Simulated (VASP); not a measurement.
# Rh (P6_3/mmc) in VASP: notebook

Runs on Rh. Level: PBE. Tasks: single point.

All numbers are computed with VASP 6.6.1; they aren't measurements. Logs are shortened: lines on timing, memory, paths and dates and some standing lists are left out, and cuts for length are marked.

## 1. The cell of the first run

Symmetry: P6_3/mmc, No. 194, hexagonal system. Conventional cell: a = 2.725 Å, b = 2.725 Å, c = 4.666 Å, α = 90.00°, β = 90.00°, γ = 120.00°. Rh (site symmetry -6m2) has 12 Rh at 2.72 to 2.81 Å within 3.6 Å.

This isn't the form of Rh at room conditions, which is fcc.

## 2. Single point, PBE

File INCAR:

```
SYSTEM = Rh
ALGO     = Fast           ! electronic algorithm
EDIFF    = 1E-6           ! SCF threshold, eV
ENCUT    = 520            ! plane-wave cutoff, eV
GGA      = PE             ! functional
ISIF     = 2              ! what is computed and relaxed
ISMEAR   = 0              ! smearing method
LASPH    = .TRUE.         ! aspherical terms in the spheres
LCHARG   = .TRUE.         ! write CHGCAR
LELF     = .TRUE.         ! ELF
LREAL    = .FALSE.        ! projectors in reciprocal space
LVHAR    = .TRUE.       
LWAVE    = .FALSE.        ! write WAVECAR
NBANDS   = 22             ! bands
NELM     = 100            ! most SCF steps
PREC     = Accurate       ! precision mode
SIGMA    = 0.15           ! smearing width, eV
```

File KPOINTS:

```
k-points
0
G
  18 18 10
  0 0 0
```

File POSCAR:

```
Rh
1.0
    2.7248648783      0.0000000000      0.0000000000
   -1.3624324392      2.3598022065      0.0000000000
    0.0000000000      0.0000000000      4.6658000000
Rh
2
Direct
    0.6666666667      0.3333333333      0.7500000000
    0.3333333333      0.6666666667      0.2500000000
```

Potentials or basis: VASP PAW PBE potentials, release 64 (Rh_pv).

Command:

```console
cat potpaw_PBE.64/Rh_pv/POTCAR > POTCAR
mpirun -np 1 vasp_std > vasp.out
```

OUTCAR:

```text
SYSTEM = Rh
   EDIFF = 1E-6
   ENCUT = 520
   GGA = PE
   ISIF = 2
   ISMEAR = 0
   LASPH = .TRUE.
   LREAL = .FALSE.
   NELM = 100
   PREC = Accurate

 ion  position               nearest neighbor table
   1  0.667  0.333  0.750-   2 2.81   2 2.81   2 2.81   2 2.81   2 2.81   2 2.81
   2  0.333  0.667  0.250-   1 2.81   1 2.81   1 2.81   1 2.81   1 2.81   1 2.81

  LATTYP: Found a hexagonal cell.
 ALAT       =     2.7248648783
 C/A-ratio  =     1.7123050898

  Lattice vectors:

 A1 = (   2.7248648783,   0.0000000000,   0.0000000000)
 A2 = (  -1.3624324392,   2.3598022065,   0.0000000000)
 A3 = (   0.0000000000,   0.0000000000,   4.6658000000)

Analysis of symmetry for initial positions (statically):
=====================================================================
 Subroutine PRICEL returns:
 Original cell was already a primitive cell.

 Routine SETGRP: Setting up the symmetry group for a
 hexagonal supercell.

 Subroutine GETGRP returns: Found 24 space group operations
 (whereof 12 operations were pure point group operations)
 out of a pool of 24 trial point group operations.

The static configuration has the point symmetry D_3d.
 The point group associated with its full space group is D_6h.

Analysis of symmetry for dynamics (positions and initial velocities):
=====================================================================
 Subroutine PRICEL returns:
 Original cell was already a primitive cell.

 Routine SETGRP: Setting up the symmetry group for a
 hexagonal supercell.

 Subroutine GETGRP returns: Found 24 space group operations
 (whereof 12 operations were pure point group operations)
 out of a pool of 24 trial point group operations.

The dynamic configuration has the point symmetry D_3d.
 The point group associated with its full space group is D_6h.

 Subroutine INISYM returns: Found 24 space group operations
 (whereof 12 operations are pure point group operations),
 and found     1 'primitive' translations

----------------------------------------------------------------------------------------

                                     Primitive cell

  volume of cell :      30.0018

  direct lattice vectors                    reciprocal lattice vectors
     2.724864878  0.000000000  0.000000000     0.366990675  0.211882165  0.000000000
    -1.362432439  2.359802206  0.000000000     0.000000000  0.423764330  0.000000000
     0.000000000  0.000000000  4.665800000     0.000000000  0.000000000  0.214325518

  length of vectors
     2.724864878  2.724864878  4.665800000     0.423764330  0.423764330  0.214325518

  position of ions in fractional coordinates (direct lattice)
     0.666666667  0.333333333  0.750000000
     0.333333333  0.666666667  0.250000000

  ion indices of the primitive-cell ions
   primitive index   ion index
                 1           1
                 2           2

----------------------------------------------------------------------------------------

 KPOINTS: k-points

Automatic generation of k-mesh.
 Grid dimensions read from file:
 generate k-points for:   18   18   10

 Generating k-lattice:

  Cartesian coordinates                     Fractional coordinates (reciprocal lattice)
     0.020388371  0.011771231  0.000000000     0.055555556  0.000000000  0.000000000
     0.000000000  0.023542463  0.000000000     0.000000000  0.055555556  0.000000000
     0.000000000  0.000000000  0.021432552     0.000000000  0.000000000  0.100000000

  Length of vectors
     0.023542463  0.023542463  0.021432552

  Shift w.r.t. Gamma in fractional coordinates (k-lattice)
     0.000000000  0.000000000  0.000000000

 Subroutine IBZKPT returns following result:
 ===========================================

 Found    222 irreducible k-points:

 Following reciprocal coordinates:
            Coordinates               Weight
  0.000000  0.000000  0.000000      1.000000
  0.055556  0.000000  0.000000      6.000000
  0.111111  0.000000  0.000000      6.000000
  0.166667 -0.000000  0.000000      6.000000
  0.222222  0.000000  0.000000      6.000000
  0.277778  0.000000  0.000000      6.000000
[... 16 lines left out ...]
  0.333333  0.111111  0.000000     12.000000
  0.388889  0.111111  0.000000     12.000000
 [... further k-points ...]
   k-points           NKPTS =    222   k-points in BZ     NKDIM =    222   number of bands    NBANDS=     22
   number of dos      NEDOS =    301   number of ions     NIONS =      2
   total plane-waves  NPLWV =  14400
   dimension x,y,z NGX =    20 NGY =   20 NGZ =   36
   dimension x,y,z NGXF=    40 NGYF=   40 NGZF=   72
   ions per type =               2
   NGX,Y,Z   is equivalent  to a cutoff of  12.20, 12.20, 12.83 a.u.
   NGXF,Y,Z  is equivalent  to a cutoff of  24.40, 24.40, 25.65 a.u.
 SYSTEM =  Rh
   PREC   = accura    normal or accurate (medium, high low for compatibility)
   ISTART =      0    job   : 0-new  1-cont  2-samecut
   ICHARG =      2    charge: 1-file 2-atom 10-const
   ISPIN  =      1    spin polarized calculation?
   LNONCOLLINEAR =      F non collinear calculations
   LSORBIT =      F    spin-orbit coupling
   LASPH  =      T    aspherical Exc in radial PAW
   ENCUT  =  520.0 eV  38.22 Ry    6.18 a.u.   5.07  5.07  8.68*2*pi/ulx,y,z
   NELM   =    100;   NELMIN=  2; NELMDL= -5     # of ELM steps
   EDIFF  = 0.1E-05   stopping-criterion for ELM
   LREAL  =      F    real-space projection
   EDIFFG = 0.1E-04   stopping-criterion for IOM
   NSW    =      0    number of steps for IOM
   IBRION =     -1    ionic relax: 0-MD 1-quasi-New 2-CG
   NFREE  =      0    steps in history (QN), initial steepest desc. (CG)
   ISIF   =      2    stress and relaxation
   ISYM   =      2    0-nonsym 1-usesym 2-fastsym
   POTIM  = 0.5000    time-step for ionic-motion
   TEBEG  =    0.0;   TEEND  =   0.0 temperature during run
   PSTRESS=    0.0 pullay stress
   NELECT =      30.0000    total number of electrons
   NUPDOWN=      -1.0000    fix difference up-down
   EMIN   =  10.00;   EMAX   =-10.00  energy-range for DOS
   EFERMI =   0.00;   METHOD = LEGACY
   ISMEAR =     0;   SIGMA  =   0.15  broadening in eV -4-tet -1-fermi 0-gaus
   EFERMI_NEDOS =   21; number of points for ismear=-14 and -15
   IALGO  =     68    algorithm
   IMIX   =      4    mixing-type and parameters
     AMIX     =   0.40;   BMIX     =  1.00
     AMIX_MAG =   1.60;   BMIX_MAG =  1.00
  volume/ion in A,a.u.               =      15.00       101.23
  Fermi-wavevector in a.u.,A,eV,Ry     =   1.637067  3.093607 36.463438  2.679987
  Thomas-Fermi vector in A             =   2.728268
   LORBIT       =      0    0 simple, 1 ext, 2 COOP (PROOUT), +10 PAW based schemes
   GGA     = PE    functional components
   LHFCALC =     F    Hartree Fock is set to
   AEXX    =    0.0000 exact exchange contribution
   IVDW    =     0    specifies the selected vdW correction
   LEPSILON=     F    determine dielectric tensor
   LRPA    =     F    only Hartree local field effects (RPA)
 non-spin polarized calculation
 RMM-DIIS sequential band-by-band and
 Gauss-broadening in eV      SIGMA  =   0.15
  energy-cutoff  :      520.00
  volume of cell :       30.00
 maximum number of plane-waves:       831
   NGX = 11   NGY = 11   NGZ = 17

 number of electron      30.0000008 magnetization

 Free energy of the ion-electron system (eV)
  ---------------------------------------------------
  ext. energy  EPLUGINS =         0.00000000
  ---------------------------------------------------
  free energy    TOTEN  =       -14.33727344 eV

  energy without entropy =      -14.29427111  energy(sigma->0) =      -14.31577228

 E-fermi :  10.4111     XC(G=0): -13.4720

 val. band max:       10.4093407709   @ k =   0.2222   0.1111   0.0000
 cond. band min:      10.4125055573   @ k =   0.3333   0.1667   0.1000
 fundamental gap:      0.0031647865
 Fermi energy:        10.4111316479

 k-point     1 :       0.0000    0.0000    0.0000
  band No.  band energies     occupation
      1     -36.3069      2.00000
      2     -35.8897      2.00000
      3     -35.8897      2.00000
      4     -35.8344      2.00000
      5     -35.8325      2.00000
      6     -35.8325      2.00000
[... 14 lines left out ...]
     21      27.6104      0.00000
     22      28.9323      0.00000

 k-point     2 :       0.0556    0.0000    0.0000
  band No.  band energies     occupation
      1     -36.3018      2.00000
      2     -35.9045      2.00000
      3     -35.8941      2.00000
      4     -35.8475      2.00000
      5     -35.8357      2.00000
      6     -35.8352      2.00000
[... 14 lines left out ...]
     21      27.7559      0.00000
     22      29.0159      0.00000

 k-point     3 :       0.1111    0.0000    0.0000
  band No.  band energies     occupation
      1     -36.2867      2.00000
      2     -35.9468      2.00000
      3     -35.9065      2.00000
      4     -35.8906      2.00000
      5     -35.8433      2.00000
      6     -35.8396      2.00000
[... 14 lines left out ...]
     21      28.1550      0.00000
     22      29.0089      0.00000

 k-point     4 :       0.1667   -0.0000    0.0000
  band No.  band energies     occupation
      1     -36.2627      2.00000
      2     -36.0117      2.00000
      3     -35.9560      2.00000
      4     -35.9251      2.00000
      5     -35.8559      2.00000
      6     -35.8465      2.00000
[... 14 lines left out ...]
     21      28.6120      0.00000
     22      28.9415      0.00000

 k-point     5 :       0.2222    0.0000    0.0000
  band No.  band energies     occupation
      1     -36.2315      2.00000
      2     -36.0912      2.00000
      3     -36.0350      2.00000
      4     -35.9476      2.00000
      5     -35.8717      2.00000
      6     -35.8567      2.00000
[... 417 lines left out ...]
 k-point    22 :       0.2778    0.1111    0.0000
  band No.  band energies     occupation
      1     -36.2484      2.00000
      2     -36.2007      2.00000
      3     -36.1468      2.00000
      4     -36.0143      2.00000
      5     -35.9366      2.00000
      6     -35.8923      2.00000
[... 14 lines left out ...]
     21      23.8664      0.00000
     22      26.0802      0.00000

 k-point    23 :       0.3333    0.1111    0.0000
  band No.  band energies     occupation
      1     -36.3069      2.00000
      2     -36.2496      2.00000
      3     -36.1113      2.00000
      4     -36.0385      2.00000
      5     -35.9530      2.00000
      6     -35.9115      2.00000
[... 14 lines left out ...]
     21      23.0375      0.00000
     22      25.2318      0.00000

 k-point    24 :       0.3889    0.1111    0.0000
  band No.  band energies     occupation
      1     -36.3449      2.00000
      2     -36.2814      2.00000
      3     -36.0832      2.00000
      4     -36.0541      2.00000
      5     -35.9637      2.00000
      6     -35.9291      2.00000
[... 14 lines left out ...]
     21      22.4413      0.00000
     22      24.4886      0.00000

 [... further k-points ...]

------------------------ aborting loop because EDIFF is reached ----------------------------------------

  FORCE on cell =-STRESS in cart. coord.  units (eV):
  Direction    XX          YY          ZZ          XY          YZ          ZX
  --------------------------------------------------------------------------------------
  -------------------------------------------------------------------------------------
  Total       -1.6501390     -1.6501390     -3.8275468      0.0000000     -0.0000000      0.0000000
  in kB      -88.1220141    -88.1220141   -204.4016489      0.0000000     -0.0000000      0.0000000
  external PRESSURE =    -126.8818924 kB  Pullay stress =       0.0000000 kB

 VOLUME and BASIS-vectors are now :
 -----------------------------------------------------------------------------
  energy-cutoff  :      520.00
  volume of cell :       30.00
      direct lattice vectors                 reciprocal lattice vectors
     2.724864878  0.000000000  0.000000000     0.366990675  0.211882165  0.000000000
    -1.362432439  2.359802206  0.000000000     0.000000000  0.423764330  0.000000000
     0.000000000  0.000000000  4.665800000     0.000000000  0.000000000  0.214325518

 POSITION                                       TOTAL-FORCE (eV/Angst)
 -----------------------------------------------------------------------------------
      1.36243      0.78660      3.49935        -0.000000      0.000000      0.000000
     -0.00000      1.57320      1.16645         0.000000     -0.000000      0.000000
 -----------------------------------------------------------------------------------
    total drift:                               -0.000000      0.000000     -0.000000

  FREE ENERGIE OF THE ION-ELECTRON SYSTEM (eV)
  ---------------------------------------------------
  free  energy   TOTEN  =       -14.3372734440 eV

  energy  without entropy=      -14.2942711138  energy(sigma->0) =      -14.31577228
```

It took 55 s on 1 thread of Intel Xeon 6975P-C (Granite Rapids), shared host; peak memory 0.22 GiB.

Results:

```
Free energy            : -14.3373 eV
Pressure               : -12.7 GPa
Band gap on the k mesh : zero (bands 15 and 16 overlap by 2.25 eV)
```

Levels at points of the mesh, in eV from the Fermi level:
```tsv
k point	band 12	band 13	band 14	band 15	band 16	band 17	band 18	band 19
(0.00, 0.00, 0.00)	-2.24	-2.24	-1.28	-1.28	0.18	0.18	0.38	7.06
(0.50, 0.00, 0.00)	-2.08	-1.65	0.42	0.64	0.83	2.94	4.93	9.66
(0.00, 0.00, 0.50)	-2.62	-2.62	-2.62	-0.32	-0.32	-0.32	-0.32	13.45
(0.50, 0.00, 0.50)	-1.24	-0.19	-0.19	0.75	0.75	2.65	2.65	8.73
```

Caveat: the stress differs along the axes, from -20 to -9 GPa.

## 3. Single point, PBE

This run uses another cell than the first one, of 15.07 Å³/atom.

File INCAR:

```
SYSTEM = Rh
ALGO = Fast
EDIFF = 1E-6
ENCUT = 520
GGA = PE
ISIF = 2
ISMEAR = 0
LASPH = .TRUE.
LCHARG = .TRUE.
LELF = .TRUE.
LREAL = .FALSE.
LVHAR = .TRUE.
LWAVE = .FALSE.
NBANDS = 22
NELM = 100
PREC = Accurate
SIGMA = 0.15
```

KPOINTS is that of step 2.

File POSCAR:

```
Rh
1.0
    2.7521000000      0.0000000000      0.0000000000
   -1.3760500000      2.3833885137      0.0000000000
    0.0000000000      0.0000000000      4.5956000000
Rh
2
Direct
    0.6666666667      0.3333333333      0.7500000000
    0.3333333333      0.6666666667      0.2500000000
```

Potentials or basis: VASP PAW PBE potentials, release 64 (Rh_pv).

Command:

```console
cat potpaw_PBE.64/Rh_pv/POTCAR > POTCAR
mpirun -np 1 vasp_std > vasp.out
```

Wall time 49 s (1 thread of Intel Xeon 6975P-C (Granite Rapids), shared host); peak memory 0.22 GiB.

It converged, with:

| Property | Result |
| --- | --- |
| Free energy | -14.3544 eV |
| Pressure | -13.9 GPa |
| Band gap on the k mesh | zero (bands 15 and 16 overlap by 2.16 eV) |

Stress tensor (GPa, compression positive):
```
-11.57   0.00   0.00
  0.00 -11.57   0.00
  0.00   0.00 -18.44
```

Levels at points of the mesh, in eV from the Fermi level:
```tsv
k point	band 13	band 14	band 15	band 16	band 17	band 18
(0.00, 0.00, 0.00)	-2.20	-1.44	-1.44	0.15	0.15	0.58
(0.50, 0.00, 0.00)	-1.74	0.46	0.51	0.73	2.86	4.82
(0.00, 0.00, 0.50)	-2.64	-2.64	-0.35	-0.35	-0.35	-0.35
(0.50, 0.00, 0.50)	-0.21	-0.21	0.64	0.64	2.61	2.61
```

Caveat: the stress differs along the axes, from -18 to -12 GPa.

## 4. Single point, PBE

This run uses another cell than the first one, of 15.05 Å³/atom.

File INCAR:

```
SYSTEM = Rh
ALGO = Fast
EDIFF = 1E-7
ENCUT = 520
GGA = PE
ISIF = 2
ISMEAR = 0
LASPH = .TRUE.
LCHARG = .FALSE.
LREAL = .FALSE.
LWAVE = .FALSE.
NBANDS = 22
NELM = 100
PREC = Accurate
SIGMA = 0.15
```

KPOINTS is that of step 3.

File POSCAR:

```
Rh
1.0
    2.8611000000      0.0000000000      0.0000000000
   -1.4305500000      2.4777852828      0.0000000000
    0.0000000000      0.0000000000      4.2448000000
Rh
2
Direct
    0.6666666667      0.3333333333      0.7500000000
    0.3333333333      0.6666666667      0.2500000000
```

Command:

```console
cat potpaw_PBE.64/Rh_pv/POTCAR > POTCAR
mpirun -np 1 vasp_std > vasp.out
```

It took 54 s on 1 thread of Intel Xeon 6975P-C (Granite Rapids), shared host; peak memory 0.23 GiB.

The run converged. Its results:

```yaml
Free_energy: -14.3016 eV
Pressure: -11.9 GPa
Band_gap_on_the_k_mesh: zero (bands 15 and 16 overlap by 1.78 eV)
```

Stress tensor (GPa, compression positive):
```
-16.61   0.00   0.00
  0.00 -16.61   0.00
  0.00   0.00  -2.44
```

Levels at points of the mesh, in eV from the Fermi level:
```
           k point  band 12  band 13  band 14  band 15  band 16  band 17  band 18  band 19
(0.00, 0.00, 0.00)    -2.19    -2.12    -2.07    -2.07     0.10     0.10     1.70     9.00
(0.50, 0.00, 0.00)    -2.03    -1.61    -0.02     0.40     0.77     2.52     4.34    10.08
(0.00, 0.00, 0.50)    -2.98    -2.50    -2.50    -0.33    -0.33    -0.33    -0.33    14.91
(0.50, 0.00, 0.50)    -1.73    -0.32    -0.32     0.26     0.26     2.46     2.46     8.33
```

Caveat: the stress differs along the axes, from -17 to -2 GPa.

## 5. Single point, PBE

This run uses another cell than the first one, of 15.20 Å³/atom.

File INCAR:

```
PREC = Accurate
ENCUT = 520
EDIFF = 1E-7
ISMEAR = 0
SIGMA = 0.15
LREAL = F
LASPH = T
NELM = 100
ALGO = Fast
ISIF = 2
LWAVE = F
LCHARG = F
GGA = PE
NBANDS = 22
```

File KPOINTS:

```
Automatic mesh
0
Gamma
  18 18 10
```

File POSCAR:

```
Rh
1.0
    2.8066000000      0.0000000000      0.0000000000
   -1.4033000000      2.4305868982      0.0000000000
    0.0000000000      0.0000000000      4.4553000000
Rh
2
Direct
    0.6666666667      0.3333333333      0.7500000000
    0.3333333333      0.6666666667      0.2500000000
```

Command:

```console
cat potpaw_PBE.64/Rh_pv/POTCAR > POTCAR
mpirun -np 1 vasp_std > vasp.out
```

Wall time 63 s (1 thread of Intel Xeon 6975P-C (Granite Rapids), shared host); peak memory 0.23 GiB.

The run converged. Its results:

| Property | Result |
| --- | --- |
| Free energy | -14.3465 eV |
| Pressure | -15.5 GPa |
| Band gap on the k mesh | zero (bands 15 and 16 overlap by 2.05 eV) |

Stress tensor (GPa, compression positive):
```
-16.18   0.00   0.00
  0.00 -16.18   0.00
  0.00   0.00 -14.04
```

Levels at points of the mesh, in eV from the Fermi level:
| k point | band 12 | band 13 | band 14 | band 15 | band 16 | band 17 | band 18 | band 19 |
| --- | --- | --- | --- | --- | --- | --- | --- | --- |
| (0.00, 0.00, 0.00) | -2.12 | -2.12 | -1.75 | -1.75 | 0.11 | 0.11 | 1.02 | 7.94 |
| (0.50, 0.00, 0.00) | -1.90 | -1.86 | 0.27 | 0.56 | 0.56 | 2.69 | 4.58 | 9.70 |
| (0.00, 0.00, 0.50) | -2.73 | -2.72 | -2.72 | -0.38 | -0.38 | -0.38 | -0.38 | 14.56 |
| (0.50, 0.00, 0.50) | -1.49 | -0.25 | -0.25 | 0.45 | 0.45 | 2.53 | 2.53 | 8.36 |

Caveat: the cell stands under tension.

## 6. Overview

```csv
cell,further INCAR settings,gap on the mesh (eV),pressure (GPa)
"a = 2.725, b = 2.725, c = 4.666 Å, angles 90.0, 90.0, 120.0°, 2 atoms",ALGO = Fast; EDIFF = 1e-06; NBANDS = 22,none,-12.7
"a = 2.752, b = 2.752, c = 4.596 Å, angles 90.0, 90.0, 120.0°, 2 atoms",ALGO = Fast; EDIFF = 1e-06; NBANDS = 22,none,-13.9
"a = 2.861, b = 2.861, c = 4.245 Å, angles 90.0, 90.0, 120.0°, 2 atoms",ALGO = Fast; EDIFF = 1e-07; NBANDS = 22,none,-11.9
"a = 2.807, b = 2.807, c = 4.455 Å, angles 90.0, 90.0, 120.0°, 2 atoms",ALGO = Fast; EDIFF = 1e-07; NBANDS = 22,none,-15.5
```

Alike in all rows: task single point; level PBE; potentials or basis VASP PAW PBE potentials, release 64 (Rh_pv); no spin polarisation; k mesh 18 × 18 × 10; cutoff (eV) 520; smearing gaussian 0.15 eV.

Caveats: the stress differs along the axes, from -20 to -9 GPa (at least some runs); the stress differs along the axes, from -18 to -12 GPa (at least some runs); the stress differs along the axes, from -17 to -2 GPa (at least some runs); the cell stands under tension (at least some runs).

Total energies depend on the potentials used, so only differences within one code and one set of settings carry meaning.
